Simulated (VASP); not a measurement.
Pb: single point with PBE+D3(BJ)

The system is Pb.

```
Pb
1.0
     0.00000    2.46500    2.46500
     2.46500    0.00000    2.46500
     2.46500    2.46500    0.00000
Pb
1
Direct
  0.00000 0.00000 0.00000
```

- Program: VASP 6.6.1
- Task: single point
- Functional: PBE
- Dispersion: D3(BJ)
- Potentials or basis: VASP PAW PBE potentials, release 64 (Pb_d)
- Cutoff: 500 eV
- k mesh: 6 × 6 × 6
- Occupations: gaussian, width 0.1 eV
- Spin: no spin polarisation

* Pressure: 1.6 GPa
* Band gap on the k mesh: zero (bands 7 and 8 overlap by 9.09 eV)
* Dispersion energy per atom: -0.415 eV

Levels at points of the mesh, in eV from the Fermi level:
```csv
k point,band 3,band 4,band 5,band 6,band 7,band 8,band 9,band 10,band 11,band 12
"(0.00, 0.00, 0.00)",-17.21,-17.07,-17.07,-11.98,7.37,7.37,7.37,9.62,11.37,12.43
"(0.50, 0.00, 0.00)",-17.20,-16.93,-16.93,-8.28,-4.41,5.50,5.50,9.10,9.43,11.13
"(0.50, 0.50, 0.00)",-16.94,-16.89,-16.89,-6.84,-3.47,1.92,1.92,5.28,6.54,18.17
```

It used 7.6 s of CPU time on 1 thread of Intel(R) Xeon(R) Processor (Emerald Rapids) (shared host).

Caveat: the k points lie up to 0.37 Å⁻¹ apart, too coarse for converged energies and pressures of a metal; spin-orbit coupling is left out, which moves the levels of the heavy elements.
